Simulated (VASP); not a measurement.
# LiPt12 in VASP: relaxation of the atoms with PBE

Aim: the relaxation of the atoms of LiPt12 with PBE.

Everything below comes from runs of VASP 6.6.1. Logs are shortened: lines on timing, memory, paths and dates and some standing lists are left out, and cuts for length are marked.

### 1 The cell of the first run

The cell holds a slab with vacuum, 13 atoms: a = 5.544 Å, b = 5.544 Å, c = 15.526 Å, α = 90.00°, β = 90.00°, γ = 60.00°.

### 2 Relaxation of the atoms, PBE

Contents of INCAR:

```
  PREC = Accurate
  ENCUT = 520
  EDIFF = 1E-6
  ISMEAR = 0
  SIGMA = 0.15
  LREAL = F
  LASPH = T
  NELM = 60
  ALGO = Normal
  ISIF = 2
  LWAVE = F
  LCHARG = F
  GGA = PE
  IBRION = 2
  NSW = 80
  EDIFFG = -0.03
  KPAR = 4
```

Contents of KPOINTS:

```
Automatic mesh
0
Gamma
  4 4 1
```

Contents of POSCAR:

```
LiPt12
1.0
    5.5437170000      0.0000000000      0.0000000000
    2.7718590000      4.8010000000      0.0000000000
    0.0000000000      0.0000000000     15.5264260000
Pt Li
12 1
Selective dynamics
Direct
    0.1666667000      0.1666667000      0.0644063000  F F F
    0.6666667000      0.1666667000      0.0644063000  F F F
    0.1666667000      0.6666667000      0.0644063000  F F F
    0.6666667000      0.6666667000      0.0644063000  F F F
   -0.1666667000      0.3333333000      0.2101716000  T T T
    0.3333333000      0.3333333000      0.2101716000  T T T
   -0.1666667000      0.8333333000      0.2101716000  T T T
    0.3333333000      0.8333333000      0.2101716000  T T T
    0.0000000000      0.0000000000      0.3559368000  T T T
    0.5000000000      0.0000000000      0.3559368000  T T T
    0.0000000000      0.5000000000      0.3559368000  T T T
    0.5000000000      0.5000000000      0.3559368000  T T T
    0.1611011000      0.6652271000      0.4982748000  T T T
```

Potentials or basis: VASP PAW PBE potentials, release 64 (Pt, Li_sv).

Command:

```console
$ cat potpaw_PBE.64/Pt/POTCAR potpaw_PBE.64/Li_sv/POTCAR > POTCAR
$ mpirun -np 4 vasp_std > vasp.out
```

OUTCAR:

```text
PREC = Accurate
   ENCUT = 520
   EDIFF = 1E-6
   ISMEAR = 0
   LREAL = F
   LASPH = T
   NELM = 60
   ISIF = 2
   GGA = PE
   IBRION = 2
   NSW = 80
   EDIFFG = -0.03

 ion  position               nearest neighbor table
   1  0.167  0.167  0.064-   4 2.77   4 2.77   2 2.77   2 2.77   3 2.77   3 2.77   6 2.77   5 2.77
                             8 2.77
   2  0.667  0.167  0.064-   3 2.77   3 2.77   1 2.77   1 2.77   4 2.77   4 2.77   5 2.77   6 2.77
                             7 2.77
   3  0.167  0.667  0.064-   2 2.77   2 2.77   4 2.77   4 2.77   1 2.77   1 2.77   8 2.77   7 2.77
                             6 2.77
   4  0.667  0.667  0.064-   1 2.77   1 2.77   3 2.77   3 2.77   2 2.77   2 2.77   7 2.77   8 2.77
                             5 2.77
   5  0.833  0.333  0.210-  12 2.77   9 2.77  11 2.77   8 2.77   8 2.77   6 2.77   6 2.77   7 2.77
                             7 2.77   2 2.77   1 2.77   4 2.77
   6  0.333  0.333  0.210-  11 2.77  10 2.77  12 2.77   7 2.77   7 2.77   5 2.77   5 2.77   8 2.77
                             8 2.77   1 2.77   2 2.77   3 2.77
   7  0.833  0.833  0.210-  10 2.77  11 2.77   9 2.77   6 2.77   6 2.77   8 2.77   8 2.77   5 2.77
                             5 2.77   4 2.77   3 2.77   2 2.77
   8  0.333  0.833  0.210-   9 2.77  12 2.77  10 2.77   5 2.77   5 2.77   7 2.77   7 2.77   6 2.77
                             6 2.77   3 2.77   4 2.77   1 2.77
   9  0.000  0.000  0.356-  13 2.73   8 2.77   5 2.77   7 2.77  12 2.77  12 2.77  10 2.77  10 2.77
                            11 2.77  11 2.77
  10  0.500  0.000  0.356-   7 2.77   6 2.77   8 2.77  11 2.77  11 2.77   9 2.77   9 2.77  12 2.77
                            12 2.77
  11  0.000  0.500  0.356-  13 2.71   6 2.77   7 2.77   5 2.77  10 2.77  10 2.77  12 2.77  12 2.77
                             9 2.77   9 2.77
  12  0.500  0.500  0.356-  13 2.74   5 2.77   8 2.77   6 2.77   9 2.77   9 2.77  11 2.77  11 2.77
                            10 2.77  10 2.77
  13  0.161  0.665  0.498-  11 2.71   9 2.73  12 2.74

  LATTYP: Found a hexagonal cell.
 ALAT       =     5.5437174636
 C/A-ratio  =     2.8007246224

  Lattice vectors:

 A1 = (  -2.7718590000,  -4.8010000000,   0.0000000000)
 A2 = (   5.5437170000,   0.0000000000,   0.0000000000)
 A3 = (   0.0000000000,   0.0000000000,  15.5264260000)

Analysis of symmetry for initial positions (statically):
=====================================================================
 Subroutine PRICEL returns:
 Original cell was already a primitive cell.

 Routine SETGRP: Setting up the symmetry group for a
 hexagonal supercell.

 Subroutine GETGRP returns: Found  1 space group operations
 (whereof  1 operations were pure point group operations)
 out of a pool of 24 trial point group operations.

The static configuration has the point symmetry C_1 .

Analysis of symmetry for dynamics (positions and initial velocities):
=====================================================================
 Subroutine PRICEL returns:
 Original cell was already a primitive cell.

 Routine SETGRP: Setting up the symmetry group for a
 hexagonal supercell.

 Subroutine GETGRP returns: Found  1 space group operations
 (whereof  1 operations were pure point group operations)
 out of a pool of 24 trial point group operations.

The dynamic configuration has the point symmetry C_1 .

Analysis of constrained symmetry for selective dynamics:
=====================================================================
 Subroutine PRICEL returns:
 Original cell was already a primitive cell.

 Routine SETGRP: Setting up the symmetry group for a
 hexagonal supercell.

 Subroutine GETGRP returns: Found  1 space group operations
 (whereof  1 operations were pure point group operations)
 out of a pool of 24 trial point group operations.

The constrained configuration has the point symmetry C_1 .

 Subroutine INISYM returns: Found  1 space group operations
 (whereof  1 operations are pure point group operations),
 and found     1 'primitive' translations

----------------------------------------------------------------------------------------

                                     Primitive cell

  volume of cell :     413.2418

  direct lattice vectors                    reciprocal lattice vectors
     5.543717000  0.000000000  0.000000000     0.180384388 -0.104144989  0.000000000
     2.771859000  4.801000000  0.000000000     0.000000000  0.208289940  0.000000000
     0.000000000  0.000000000 15.526426000     0.000000000  0.000000000  0.064406322

  length of vectors
     5.543717000  5.543717464 15.526426000     0.208289957  0.208289940  0.064406322

  position of ions in fractional coordinates (direct lattice)
     0.166666700  0.166666700  0.064406300
     0.666666700  0.166666700  0.064406300
     0.166666700  0.666666700  0.064406300
     0.666666700  0.666666700  0.064406300
     0.833333300  0.333333300  0.210171600
     0.333333300  0.333333300  0.210171600
     0.833333300  0.833333300  0.210171600
     0.333333300  0.833333300  0.210171600
     0.000000000  0.000000000  0.355936800
     0.500000000  0.000000000  0.355936800
     1.000000000  0.500000000  0.355936800
     0.500000000  0.500000000  0.355936800
     0.161101100  0.665227100  0.498274800

  ion indices of the primitive-cell ions
   primitive index   ion index
                 1           1
                 2           2
                 3           3
                 4           4
                 5           5
                 6           6
                 7           7
                 8           8
                 9           9
                10          10
                11          11
                12          12
                13          13

----------------------------------------------------------------------------------------

 KPOINTS: Automatic mesh

Automatic generation of k-mesh.
 Grid dimensions read from file:
 generate k-points for:    4    4    1

 Generating k-lattice:

  Cartesian coordinates                     Fractional coordinates (reciprocal lattice)
     0.045096097 -0.026036247  0.000000000     0.250000000 -0.000000000  0.000000000
     0.000000000  0.052072485  0.000000000     0.000000000  0.250000000  0.000000000
     0.000000000  0.000000000  0.064406322     0.000000000  0.000000000  1.000000000

  Length of vectors
     0.052072489  0.052072485  0.064406322

  Shift w.r.t. Gamma in fractional coordinates (k-lattice)
     0.000000000  0.000000000  0.000000000

 Subroutine IBZKPT returns following result:
 ===========================================

 Found     10 irreducible k-points:

 Following reciprocal coordinates:
            Coordinates               Weight
  0.000000  0.000000  0.000000      1.000000
  0.250000  0.000000  0.000000      2.000000
  0.250000  0.250000  0.000000      2.000000
  0.000000  0.250000  0.000000      2.000000
  0.500000  0.000000  0.000000      1.000000
  0.500000  0.500000  0.000000      1.000000
  0.000000  0.500000  0.000000      1.000000
  0.500000  0.250000  0.000000      2.000000
  0.250000  0.500000  0.000000      2.000000
 -0.250000  0.250000  0.000000      2.000000
   k-points           NKPTS =     10   k-points in BZ     NKDIM =     10   number of bands    NBANDS=     73
   number of dos      NEDOS =    301   number of ions     NIONS =     13
   total plane-waves  NPLWV = 211680
   dimension x,y,z NGX =    42 NGY =   42 NGZ =  120
   dimension x,y,z NGXF=    84 NGYF=   84 NGZF=  240
   ions per type =              12   1
   NGX,Y,Z   is equivalent  to a cutoff of  12.60, 12.60, 12.85 a.u.
   NGXF,Y,Z  is equivalent  to a cutoff of  25.19, 25.19, 25.70 a.u.
 SYSTEM =  unknown system
   PREC   = accura    normal or accurate (medium, high low for compatibility)
   ISTART =      0    job   : 0-new  1-cont  2-samecut
   ICHARG =      2    charge: 1-file 2-atom 10-const
   ISPIN  =      1    spin polarized calculation?
   LNONCOLLINEAR =      F non collinear calculations
   LSORBIT =      F    spin-orbit coupling
   LASPH  =      T    aspherical Exc in radial PAW
   ENCUT  =  520.0 eV  38.22 Ry    6.18 a.u.  10.31 10.31 28.87*2*pi/ulx,y,z
   NELM   =     60;   NELMIN=  2; NELMDL= -5     # of ELM steps
   EDIFF  = 0.1E-05   stopping-criterion for ELM
   LREAL  =      F    real-space projection
   EDIFFG = -.3E-01   stopping-criterion for IOM
   NSW    =     80    number of steps for IOM
   IBRION =      2    ionic relax: 0-MD 1-quasi-New 2-CG
   NFREE  =      1    steps in history (QN), initial steepest desc. (CG)
   ISIF   =      2    stress and relaxation
   ISYM   =      2    0-nonsym 1-usesym 2-fastsym
   POTIM  = 0.5000    time-step for ionic-motion
   TEBEG  =    0.0;   TEEND  =   0.0 temperature during run
   PSTRESS=    0.0 pullay stress
   NELECT =     123.0000    total number of electrons
   NUPDOWN=      -1.0000    fix difference up-down
   EMIN   =  10.00;   EMAX   =-10.00  energy-range for DOS
   EFERMI =   0.00;   METHOD = LEGACY
   ISMEAR =     0;   SIGMA  =   0.15  broadening in eV -4-tet -1-fermi 0-gaus
   EFERMI_NEDOS =   21; number of points for ismear=-14 and -15
   IALGO  =     38    algorithm
   IMIX   =      4    mixing-type and parameters
     AMIX     =   0.40;   BMIX     =  1.00
     AMIX_MAG =   1.60;   BMIX_MAG =  1.00
  volume/ion in A,a.u.               =      31.79       214.51
  Fermi-wavevector in a.u.,A,eV,Ry     =   1.093054  2.065573 16.255805  1.194768
  Thomas-Fermi vector in A             =   2.229332
   LORBIT       =      0    0 simple, 1 ext, 2 COOP (PROOUT), +10 PAW based schemes
   GGA     = PE    functional components
   LHFCALC =     F    Hartree Fock is set to
   AEXX    =    0.0000 exact exchange contribution
   IVDW    =     0    specifies the selected vdW correction
   LEPSILON=     F    determine dielectric tensor
   LRPA    =     F    only Hartree local field effects (RPA)
 conjugate gradient relaxation of ions
 non-spin polarized calculation
 Gauss-broadening in eV      SIGMA  =   0.15
  energy-cutoff  :      520.00
  volume of cell :      413.24
 maximum number of plane-waves:     11163
 NGX is ok and might be reduce to    42

--------------------------------------- Ionic step        1  -------------------------------------------

 number of electron     123.0000014 magnetization

 Free energy of the ion-electron system (eV)
  ---------------------------------------------------
  ext. energy  EPLUGINS =         0.00000000
  ---------------------------------------------------
  free energy    TOTEN  =       -71.47139578 eV

  energy without entropy =      -71.19311816  energy(sigma->0) =      -71.33225697

------------------------ aborting loop because EDIFF is reached ----------------------------------------

  FORCE on cell =-STRESS in cart. coord.  units (eV):
  Direction    XX          YY          ZZ          XY          YZ          ZX
  --------------------------------------------------------------------------------------
  -------------------------------------------------------------------------------------
  Total       -6.1050608     -6.1120288      8.2426799      0.0182348      0.0064729      0.0277897
  in kB      -23.6698943    -23.6969098     31.9576445      0.0706981      0.0250960      0.1077434
  external PRESSURE =      -5.1363865 kB  Pullay stress =       0.0000000 kB
[... 122 lines left out ...]
  FREE ENERGIE OF THE ION-ELECTRON SYSTEM (eV)
  ---------------------------------------------------
  free  energy   TOTEN  =       -71.6471447694 eV

  energy  without entropy=      -71.3750814293  energy(sigma->0) =      -71.51111310

[... ionic steps 4 to 11 ...]

--------------------------------------- Ionic step       12  -------------------------------------------

 number of electron     123.0000009 magnetization

------------------------ aborting loop because EDIFF is reached ----------------------------------------

  FORCE on cell =-STRESS in cart. coord.  units (eV):
  Direction    XX          YY          ZZ          XY          YZ          ZX
  --------------------------------------------------------------------------------------
  -------------------------------------------------------------------------------------
  Total      -12.8073681    -12.8143893     -0.0211229      0.0204891      0.0042511      0.0206165
  in kB      -49.6553695    -49.6825915     -0.0818954      0.0794383      0.0164819      0.0799321
  external PRESSURE =     -33.1399522 kB  Pullay stress =       0.0000000 kB
[... 79 lines left out ...]
  energy  without entropy=      -71.4932332913  energy(sigma->0) =      -71.62409568

--------------------------------------- Ionic step       14  -------------------------------------------

 number of electron     123.0000010 magnetization

 Free energy of the ion-electron system (eV)
  ---------------------------------------------------
  ext. energy  EPLUGINS =         0.00000000
  ---------------------------------------------------
  free energy    TOTEN  =       -71.75529255 eV

  energy without entropy =      -71.49352962  energy(sigma->0) =      -71.62441109

 E-fermi :   2.5628     XC(G=0):  -7.3636

 val. band max:        2.5313193460   @ k =   0.2500   0.0000   0.0000
 cond. band min:       2.6432326030   @ k =   0.2500   0.2500   0.0000
 fundamental gap:      0.1119132571
 Fermi energy:         2.5627569815

 k-point     1 :       0.0000    0.0000    0.0000
  band No.  band energies     occupation
      1     -44.1616      2.00000
      2      -6.3531      2.00000
      3      -4.8529      2.00000
      4      -4.2530      2.00000
      5      -3.6959      2.00000
      6      -3.6899      2.00000
[... 789 lines left out ...]
  FREE ENERGIE OF THE ION-ELECTRON SYSTEM (eV)
  ---------------------------------------------------
  free  energy   TOTEN  =       -71.7552925549 eV

  energy  without entropy=      -71.4935296172  energy(sigma->0) =      -71.62441109

 reached required accuracy - stopping structural energy minimisation
```

It took 45 min on 4 MPI ranks of Intel Xeon Platinum 8259CL at 2.50GHz (Skylake/Cascade Lake), shared host; peak memory 0.64 GiB.

Results:

```
Free energy               : -71.7553 eV
Energy gained by relaxing : 21.8 meV/atom
Ionic steps               : 14
Band gap on the k mesh    : zero (an odd number of electrons rules out a gap without spin polarisation)
```

Step by step:
| step | energy change (eV) | largest force on free atoms (eV/Å) | pressure (GPa) |
| --- | --- | --- | --- |
| 1 | 0.0000 | 0.7491 | -0.51 |
| 2 | -0.1018 | 0.4739 | -1.05 |
| 3 | -0.1757 | 0.6206 | -1.92 |
| 4 | -0.2431 | 0.2896 | -2.40 |
| 5 | -0.2524 | 0.4089 | -2.62 |
| 6 | -0.2667 | 0.2365 | -2.68 |
| 7 | -0.2705 | 0.2100 | -2.72 |
| 8 | -0.2777 | 0.0990 | -2.92 |
| 9 | -0.2784 | 0.1117 | -3.00 |
| 10 | -0.2813 | 0.0730 | -3.17 |
| 11 | -0.2813 | 0.0902 | -3.19 |
| 12 | -0.2833 | 0.0339 | -3.31 |
| 13 | -0.2836 | 0.0566 | -3.37 |
| 14 | -0.2839 | 0.0132 | -3.42 |

Final structure:
```
Pt Li
1.0
     5.54372    0.00000    0.00000
     2.77186    4.80100    0.00000
     0.00000    0.00000   15.52643
Pt Li
12 1
Direct
  0.16667 0.16667 0.06441
  0.66667 0.16667 0.06441
  0.16667 0.66667 0.06441
  0.66667 0.66667 0.06441
  0.83308 0.33326 0.21436
  0.33378 0.33219 0.21659
  0.83207 0.83388 0.21656
  0.33373 0.83380 0.21665
  0.99820 0.00270 0.36734
  0.49963 0.99989 0.37216
  0.99810 0.49838 0.36706
  0.50232 0.49853 0.36749
  0.16354 0.66592 0.49646
```

Caveat: the cutoff is under 1.25 times the usual one of these potentials, so pressure, stress and relaxed cells hold a basis-set (Pulay) error; there is no dipole correction, which matters where the two faces differ; spin-orbit coupling is left out, which moves the levels of the heavy elements.

The gap in the log of VASP goes by the Fermi energy; the results here count the filled bands.